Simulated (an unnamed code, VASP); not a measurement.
**Be: VASP beside the unnamed code**

```
Be
1.0
     0.00000    2.14633    2.14633
     2.14633    0.00000    2.14633
     2.14633    2.14633    0.00000
Be
2
Direct
  0.87500 0.87500 0.87500
  0.12500 0.12500 0.12500
```

Alike in both runs: task relaxation of cell and atoms; functional PBE; k mesh 15 × 15 × 15; occupations fermi-dirac, width 0.1 eV; no spin polarisation.

|  | VASP | unnamed code |
| --- | --- | --- |
| version | VASP 6.6.1 | unnamed code |
| potentials or method | VASP PAW PBE potentials, release 64 (Be) | PAW with the unnamed code's default frozen-core files, scalar-relativistic |
| plane-wave cutoff (eV) | 600 | 420 |
| valence electrons in the cell | 4 | 4 |

```csv
,VASP,unnamed code,unnamed code less VASP
relaxed volume (Å³/atom),14.70,14.69,-0.012
relaxed length of the cell vector where the two differ most in proportion (Å),3.464,3.464,-0.0009
```

Noted on VASP's run: the volume moved by over 15 %.

How long it took:

|  | VASP | unnamed code |
| --- | --- | --- |
| wall time | not given | 11 s |
| run on | 1 core | 1 thread |
| processor | AMD EPYC 7R13 (Zen 3) | Arm Neoverse V1 |
| launch command | `mpirun -np 1 vasp_std > vasp.out` | `dft run input.yaml --threads 1 --pin off --max-ram 2048MiB --backend cpu --events-out ev --progress --plain --runs-dir out` |

Each run was timed once on a host shared with other jobs, which can slow it. The unnamed code's time covers its whole relaxation, of 8 steps. The unnamed code was a development build.
